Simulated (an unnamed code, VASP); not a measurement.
# CuI in VASP and in the unnamed code

The input INCAR:

```
SYSTEM = CuI
ALGO = Normal
EDIFF = 1E-6
ENCUT = 600
GGA = CA
GGA_COMPAT = .FALSE.
ISIF = 2
ISMEAR = 0
LASPH = .TRUE.
LCHARG = .FALSE.
LREAL = .FALSE.
LWAVE = .FALSE.
NBANDS = 26
NELM = 120
PREC = Accurate
SIGMA = 0.01
```

File KPOINTS:

```
k-points
0
G
  4 4 6
  0 0 0
```

File POSCAR:

```
CuI
1.0
    3.7331675900     -3.7110863700      0.0000000000
    3.7331675900      3.7110863700      0.0000000000
    0.0000000000      0.0000000000      4.3069976700
Cu I
2 2
Direct
    0.4204388300      0.5795611700      0.7500000000
    0.5795611700      0.4204388300      0.2500000000
    0.7700426800      0.2299573200      0.7500000000
    0.2299573200      0.7700426800      0.2500000000
```

Input for the unnamed code:

```yaml
crystal:
  lattice:
    a: 7.46633518
    b: 7.42217274
    c: 4.30699767
    alpha: 90.0
    beta: 90.0
    gamma: 90.0
  space_group: 63
  setting:
    hermann_mauguin: Cmcm
  atoms:
    - { symbol: Cu, position: [0.5, 0.07956117, 0.75] }
    - { symbol: I, position: [0.5, 0.72995732, 0.75] }
  reduce_to_primitive: true
basis:
  ecutwfc: 550.0
kpoints:
  mp_grid:
    grid: [4, 4, 6]
hamiltonian:
  xc: lda
scf:
  occupations:
    method: fixed
output:
  eigenvalues: true
```

Alike in both runs: task single point; functional LDA; k mesh 4 × 4 × 6; no spin polarisation.

|  | VASP | unnamed code |
| --- | --- | --- |
| version | VASP 6.6.1 | unnamed code |
| potentials or method | VASP PAW LDA potentials, release 64 (Cu, I), cutoff 600 eV | plane waves, PAW |
| occupations | gaussian, width 0.01 eV | fixed |
| valence electrons in the cell | 36 | 72 |

VASP gave:

| Quantity | Value |
| --- | --- |
| gap on the k mesh at the Fermi level (eV) | 0.90 |

**Question.** What did the unnamed code give for the same quantities?

**Answer.** gap on the k mesh at the Fermi level (eV): 0.86.

LDA's correlation is that of Perdew and Zunger in VASP and of Perdew and Wang (1992) in the unnamed code. VASP's potentials hold 36 valence electrons a cell and the unnamed code's 72, so a difference there can come from the potentials and not from the codes.

Spin-orbit coupling is off throughout.
